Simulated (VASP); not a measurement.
# LiZn3F2 (R-3m) in VASP: relaxation of cell and atoms with PBE

Aim: the relaxation of cell and atoms of LiZn3F2 with PBE.

Everything below comes from runs of VASP 6.6.1. Logs are shortened: lines on timing, memory, paths and dates and some standing lists are left out, and cuts for length are marked.

## (1) The cell of the first run

It takes space group R-3m (No. 166, trigonal). Conventional cell: a = 6.098 Å, b = 6.098 Å, c = 7.469 Å, α = 90.00°, β = 90.00°, γ = 120.00°. Li (site symmetry -3m) has 2 F at 1.87 Å within 2.5 Å. Zn (site symmetry 2/m) has 2 F at 1.87 Å within 2.5 Å. F (site symmetry 3m) has 3 Zn at 1.87 Å and 1 Li at 1.87 Å within 2.5 Å.

## (2) Relaxation of cell and atoms, PBE

Contents of INCAR:

```
SYSTEM = LiZn3F2
PREC = Accurate
ENCUT = 1350
EDIFF = 1E-7
ISMEAR = 0
SIGMA = 0.1
LREAL = .FALSE.
LASPH = .TRUE.
NELM = 120
ALGO = Normal
ISIF = 3
LWAVE = .FALSE.
LCHARG = .FALSE.
GGA = PE
IBRION = 2
NSW = 90
EDIFFG = -0.04
GGA_COMPAT = .FALSE.
NELMIN = 4
```

Contents of KPOINTS:

```
Automatic mesh
0
G
  4 4 4
  0 0 0
```

Contents of POSCAR:

```
LiZn3F2
1.0
    3.0492064800      1.7604601800      2.4896666700
   -3.0492064800      1.7604601800      2.4896666700
    0.0000000000     -3.5209203700      2.4896666700
Li Zn F
1 3 2
Direct
    0.0000000000      0.0000000000      0.0000000000
    0.5000000000      0.5000000000      0.0000000000
    0.5000000000      0.0000000000      0.5000000000
    0.0000000000      0.5000000000      0.5000000000
    0.7500000000      0.7500000000      0.7500000000
    0.2500000000      0.2500000000      0.2500000000
```

Potentials or basis: VASP PAW PBE potentials, release 64 (Li_sv, Zn, F_h).

On the command line:

```sh
$ cat potpaw_PBE.64/Li_sv/POTCAR potpaw_PBE.64/Zn/POTCAR potpaw_PBE.64/F_h/POTCAR > POTCAR
$ mpirun -np 1 vasp_std > vasp.out
```

OUTCAR:

```text
SYSTEM = LiZn3F2
   PREC = Accurate
   ENCUT = 1350
   EDIFF = 1E-7
   ISMEAR = 0
   LREAL = .FALSE.
   LASPH = .TRUE.
   NELM = 120
   ISIF = 3
   GGA = PE
   IBRION = 2
   NSW = 90
   EDIFFG = -0.04
   NELMIN = 4

 ion  position               nearest neighbor table
   1  0.000  0.000  0.000-   5 1.87   6 1.87
   2  0.500  0.500  0.000-   5 1.87   6 1.87
   3  0.500  0.000  0.500-   5 1.87   6 1.87
   4  0.000  0.500  0.500-   5 1.87   6 1.87
   5  0.750  0.750  0.750-   2 1.87   3 1.87   4 1.87   1 1.87
   6  0.250  0.250  0.250-   2 1.87   3 1.87   4 1.87   1 1.87

  LATTYP: Found a simple cubic cell.
 ALAT       =     4.3122291603

  Lattice vectors:

 A1 = (   3.0492064800,   1.7604601800,   2.4896666700)
 A2 = (  -3.0492064800,   1.7604601800,   2.4896666700)
 A3 = (   0.0000000000,  -3.5209203700,   2.4896666700)

Analysis of symmetry for initial positions (statically):
=====================================================================
 Subroutine PRICEL returns:
 Original cell was already a primitive cell.

 Routine SETGRP: Setting up the symmetry group for a
 simple cubic supercell.

 Subroutine GETGRP returns: Found 12 space group operations
 (whereof 12 operations were pure point group operations)
 out of a pool of 48 trial point group operations.

The static configuration has the point symmetry D_3d.

Analysis of symmetry for dynamics (positions and initial velocities):
=====================================================================
 Subroutine PRICEL returns:
 Original cell was already a primitive cell.

 Routine SETGRP: Setting up the symmetry group for a
 simple cubic supercell.

 Subroutine GETGRP returns: Found 12 space group operations
 (whereof 12 operations were pure point group operations)
 out of a pool of 48 trial point group operations.

The dynamic configuration has the point symmetry D_3d.

 Subroutine INISYM returns: Found 12 space group operations
 (whereof 12 operations are pure point group operations),
 and found     1 'primitive' translations

----------------------------------------------------------------------------------------

                                     Primitive cell

  volume of cell :      80.1873

  direct lattice vectors                    reciprocal lattice vectors
     3.049206480  1.760460180  2.489666670     0.163977088  0.094672216  0.133886732
    -3.049206480  1.760460180  2.489666670    -0.163977088  0.094672216  0.133886732
     0.000000000 -3.520920370  2.489666670     0.000000000 -0.189344432  0.133886731

  length of vectors
     4.312229160  4.312229160  4.312229166     0.231898622  0.231898622  0.231898622

  position of ions in fractional coordinates (direct lattice)
     0.000000000  0.000000000  0.000000000
     0.500000000  0.500000000  0.000000000
     0.500000000  1.000000000  0.500000000
     1.000000000  0.500000000  0.500000000
     0.750000000  0.750000000  0.750000000
     0.250000000  0.250000000  0.250000000

  ion indices of the primitive-cell ions
   primitive index   ion index
                 1           1
                 2           2
                 3           3
                 4           4
                 5           5
                 6           6

----------------------------------------------------------------------------------------

 KPOINTS: Automatic mesh

Automatic generation of k-mesh.
 Grid dimensions read from file:
 generate k-points for:    4    4    4

 Generating k-lattice:

  Cartesian coordinates                     Fractional coordinates (reciprocal lattice)
     0.040994272  0.023668054  0.033471683     0.250000000 -0.000000000  0.000000000
    -0.040994272  0.023668054  0.033471683    -0.000000000  0.250000000  0.000000000
     0.000000000 -0.047336108  0.033471683     0.000000000  0.000000000  0.250000000

  Length of vectors
     0.057974655  0.057974655  0.057974655

  Shift w.r.t. Gamma in fractional coordinates (k-lattice)
     0.000000000  0.000000000  0.000000000

 Subroutine IBZKPT returns following result:
 ===========================================

 Found     13 irreducible k-points:

 Following reciprocal coordinates:
            Coordinates               Weight
  0.000000  0.000000  0.000000      1.000000
  0.250000  0.000000  0.000000      6.000000
  0.500000  0.000000  0.000000      3.000000
  0.250000  0.250000  0.000000      6.000000
 -0.250000  0.250000  0.000000      6.000000
  0.500000  0.250000 -0.000000     12.000000
  0.500000  0.500000  0.000000      3.000000
  0.250000  0.250000  0.250000      2.000000
 -0.250000  0.250000  0.250000      6.000000
  0.500000  0.250000  0.250000      6.000000
 -0.250000  0.500000  0.250000      6.000000
  0.500000  0.500000  0.250000      6.000000
  0.500000  0.500000  0.500000      1.000000
   k-points           NKPTS =     13   k-points in BZ     NKDIM =     13   number of bands    NBANDS=     31
   number of dos      NEDOS =    301   number of ions     NIONS =      6
   total plane-waves  NPLWV = 157464
   dimension x,y,z NGX =    54 NGY =   54 NGZ =   54
   dimension x,y,z NGXF=   108 NGYF=  108 NGZF=  108
   ions per type =               1   3   2
   NGX,Y,Z   is equivalent  to a cutoff of  20.82, 20.82, 20.82 a.u.
   NGXF,Y,Z  is equivalent  to a cutoff of  41.64, 41.64, 41.64 a.u.
 SYSTEM =  LiZn3F2
   PREC   = accura    normal or accurate (medium, high low for compatibility)
   ISTART =      0    job   : 0-new  1-cont  2-samecut
   ICHARG =      2    charge: 1-file 2-atom 10-const
   ISPIN  =      1    spin polarized calculation?
   LNONCOLLINEAR =      F non collinear calculations
   LSORBIT =      F    spin-orbit coupling
   LASPH  =      T    aspherical Exc in radial PAW
   ENCUT  = 1350.0 eV  99.22 Ry    9.96 a.u.  12.92 12.92 12.92*2*pi/ulx,y,z
   NELM   =    120;   NELMIN=  4; NELMDL= -5     # of ELM steps
   EDIFF  = 0.1E-06   stopping-criterion for ELM
   LREAL  =      F    real-space projection
   EDIFFG = -.4E-01   stopping-criterion for IOM
   NSW    =     90    number of steps for IOM
   IBRION =      2    ionic relax: 0-MD 1-quasi-New 2-CG
   NFREE  =      1    steps in history (QN), initial steepest desc. (CG)
   ISIF   =      3    stress and relaxation
   ISYM   =      2    0-nonsym 1-usesym 2-fastsym
   POTIM  = 0.5000    time-step for ionic-motion
   TEBEG  =    0.0;   TEEND  =   0.0 temperature during run
   PSTRESS=    0.0 pullay stress
   NELECT =      53.0000    total number of electrons
   NUPDOWN=      -1.0000    fix difference up-down
   EMIN   =  10.00;   EMAX   =-10.00  energy-range for DOS
   EFERMI =   0.00;   METHOD = LEGACY
   ISMEAR =     0;   SIGMA  =   0.10  broadening in eV -4-tet -1-fermi 0-gaus
   EFERMI_NEDOS =   21; number of points for ismear=-14 and -15
   IALGO  =     38    algorithm
   IMIX   =      4    mixing-type and parameters
     AMIX     =   0.40;   BMIX     =  1.00
     AMIX_MAG =   1.60;   BMIX_MAG =  1.00
  volume/ion in A,a.u.               =      13.36        90.19
  Fermi-wavevector in a.u.,A,eV,Ry     =   1.426040  2.694824 27.668662  2.033589
  Thomas-Fermi vector in A             =   2.546359
   LORBIT       =      0    0 simple, 1 ext, 2 COOP (PROOUT), +10 PAW based schemes
   GGA     = PE    functional components
   LHFCALC =     F    Hartree Fock is set to
   AEXX    =    0.0000 exact exchange contribution
   IVDW    =     0    specifies the selected vdW correction
   LEPSILON=     F    determine dielectric tensor
   LRPA    =     F    only Hartree local field effects (RPA)
 conjugate gradient relaxation of ions
 non-spin polarized calculation
 Gauss-broadening in eV      SIGMA  =   0.10
  energy-cutoff  :     1350.00
  volume of cell :       80.19
 maximum number of plane-waves:      9104
 NGX is ok and might be reduce to    54

--------------------------------------- Ionic step        1  -------------------------------------------

 number of electron      52.9999995 magnetization

 Free energy of the ion-electron system (eV)
  ---------------------------------------------------
  ext. energy  EPLUGINS =         0.00000000
  ---------------------------------------------------
  free energy    TOTEN  =       -11.20898708 eV

  energy without entropy =      -11.19791974  energy(sigma->0) =      -11.20345341

 E-fermi :   3.2139     XC(G=0): -10.3708

 val. band max:        3.0970608538   @ k =  -0.2500   0.2500   0.2500
 cond. band min:       3.2532138818   @ k =   0.2500   0.0000   0.0000
 fundamental gap:      0.1561530280
 Fermi energy:         3.2139287916

 k-point     1 :       0.0000    0.0000    0.0000
  band No.  band energies     occupation
      1     -43.2900      2.00000
      2     -23.7718      2.00000
      3     -23.5337      2.00000
      4      -7.3247      2.00000
      5      -7.3247      2.00000
      6      -6.3139      2.00000
[... 544 lines left out ...]
  FREE ENERGIE OF THE ION-ELECTRON SYSTEM (eV)
  ---------------------------------------------------
  free  energy   TOTEN  =       -14.1101444879 eV

  energy  without entropy=      -14.0996070607  energy(sigma->0) =      -14.10487577

[... ionic steps 4 to 15 ...]

--------------------------------------- Ionic step       16  -------------------------------------------

 number of electron      53.0000000 magnetization

------------------------ aborting loop because EDIFF is reached ----------------------------------------

  FORCE on cell =-STRESS in cart. coord.  units (eV):
  Direction    XX          YY          ZZ          XY          YZ          ZX
  --------------------------------------------------------------------------------------
  -------------------------------------------------------------------------------------
  Total        0.1321562      0.1321562      0.3307096      0.0000000     -0.0000000      0.0000000
  in kB        1.9213416      1.9213416      4.8079922      0.0000000     -0.0000000      0.0000000
  external PRESSURE =       2.8835584 kB  Pullay stress =       0.0000000 kB
[... 65 lines left out ...]
  energy  without entropy=      -14.3237673496  energy(sigma->0) =      -14.32844472

--------------------------------------- Ionic step       18  -------------------------------------------

 number of electron      53.0000003 magnetization

 Free energy of the ion-electron system (eV)
  ---------------------------------------------------
  ext. energy  EPLUGINS =         0.00000000
  ---------------------------------------------------
  free energy    TOTEN  =       -14.34290705 eV

  energy without entropy =      -14.33381387  energy(sigma->0) =      -14.33836046

 E-fermi :   0.6082     XC(G=0):  -8.7878

 val. band max:        0.3653340848   @ k =   0.5000   0.5000   0.2500
 cond. band min:       0.6103043329   @ k =  -0.2500   0.5000   0.2500
 fundamental gap:      0.2449702482
 Fermi energy:         0.6081776374

 k-point     1 :       0.0000    0.0000    0.0000
  band No.  band energies     occupation
      1     -44.8837      2.00000
      2     -23.0333      2.00000
      3     -23.0244      2.00000
      4      -6.4932      2.00000
      5      -6.4932      2.00000
      6      -6.3207      2.00000
[... 464 lines left out ...]
  FREE ENERGIE OF THE ION-ELECTRON SYSTEM (eV)
  ---------------------------------------------------
  free  energy   TOTEN  =       -14.3429070466 eV

  energy  without entropy=      -14.3338138695  energy(sigma->0) =      -14.33836046

 reached required accuracy - stopping structural energy minimisation
```

It took 22 min on 1 thread of Intel Xeon 6975P-C (Granite Rapids), shared host; peak memory 0.53 GiB.

Results:

- Free energy: -14.3429 eV
- Relaxed volume: 18.48 Å³/atom
- Relaxed cell: a = 4.951 Å, b = 4.951 Å, c = 4.951 Å, α = 102.69°, β = 102.69°, γ = 102.69°
- Space group after relaxing (to 0.1 Å): R-3m (No. 166)
- Energy gained by relaxing: 522.3 meV/atom
- Ionic steps: 18
- Pressure after relaxing: 0.0 GPa
- Largest force after relaxing: 0.017 eV/Å
- Band gap on the k mesh: zero (an odd number of electrons rules out a gap without spin polarisation)

Forces on the atoms (eV/Å):
```
Li   0.000  0.000  0.000
Zn   0.000  0.000  0.000
Zn   0.000  0.000  0.000
Zn   0.000  0.000  0.000
F    0.000  0.000  0.017
F    0.000  0.000 -0.017
```

The path:
| step | energy change (eV) | largest force (eV/Å) | pressure (GPa) | volume (Å³) |
| --- | --- | --- | --- | --- |
| 1 | 0.0000 | 3.0196 | 25.89 | 80.19 |
| 2 | -2.7880 | 0.6802 | 1.83 | 107.60 |
| 3 | -2.9012 | 0.4198 | 0.30 | 113.23 |
| 4 | -2.9279 | 0.0385 | -1.47 | 125.00 |
| 5 | -2.9436 | 0.1167 | -1.01 | 120.79 |
| 6 | -2.9438 | 0.1492 | -0.85 | 119.88 |
| 7 | -2.9784 | 0.1646 | -0.24 | 118.02 |
| 8 | -2.9833 | 0.3319 | 0.07 | 117.19 |
| 9 | -2.9981 | 0.2940 | 0.07 | 116.91 |
| 10 | -3.0366 | 0.2051 | 0.15 | 116.00 |
| 11 | -3.0947 | 0.0925 | 0.17 | 113.95 |
| 12 | -3.1200 | 0.0577 | 0.27 | 108.80 |
| 13 | -3.1276 | 0.1101 | 0.31 | 111.51 |
| 14 | -3.1324 | 0.0792 | 0.29 | 110.68 |
| 15 | -3.1326 | 0.0513 | 0.29 | 110.01 |
| 16 | -3.1330 | 0.0605 | 0.29 | 110.20 |
| 17 | -3.1241 | 0.2414 | -0.73 | 113.08 |
| 18 | -3.1339 | 0.0173 | 0.03 | 110.87 |

Final structure:
```cif
data_structure
_symmetry_space_group_name_H-M 'P 1'
_symmetry_Int_Tables_number 1
_cell_length_a 4.9515
_cell_length_b 4.9515
_cell_length_c 4.9515
_cell_angle_alpha 102.688
_cell_angle_beta 102.688
_cell_angle_gamma 102.688
_cell_volume 110.87
loop_
_atom_site_label
_atom_site_type_symbol
_atom_site_fract_x
_atom_site_fract_y
_atom_site_fract_z
_atom_site_occupancy
Li1 Li 0.00000 0.00000 0.00000 1
Zn1 Zn 0.50000 0.50000 0.00000 1
Zn2 Zn 0.50000 0.00000 0.50000 1
Zn3 Zn 0.00000 0.50000 0.50000 1
F1 F 0.73478 0.73478 0.73478 1
F2 F 0.26522 0.26522 0.26522 1
```

Levels at points of the mesh, in eV from the Fermi level:
```tsv
k point	band 22	band 23	band 24	band 25	band 26	band 27	band 28	band 29	band 30	band 31
(0.00, 0.00, 0.00)	-5.11	-4.77	-4.77	-4.23	0.86	0.86	1.67	1.67	3.20	5.29
(0.50, 0.00, 0.00)	-5.27	-4.85	-4.72	-2.60	-1.87	0.61	1.59	4.25	4.65	4.88
(0.50, 0.50, 0.00)	-5.23	-5.06	-4.91	-1.77	-1.22	-0.54	0.90	4.08	4.20	4.70
(0.50, 0.50, 0.50)	-5.34	-5.34	-4.59	-0.86	-0.86	0.31	0.31	1.81	1.85	4.29
```

Caveat: the k points lie up to 0.34 Å⁻¹ apart in the final cell, too coarse for converged energies and pressures of a metal; the volume moved by over 15 % at a fixed basis, so the end points are rough.

The gap in the log of VASP goes by the Fermi energy; the results here count the filled bands.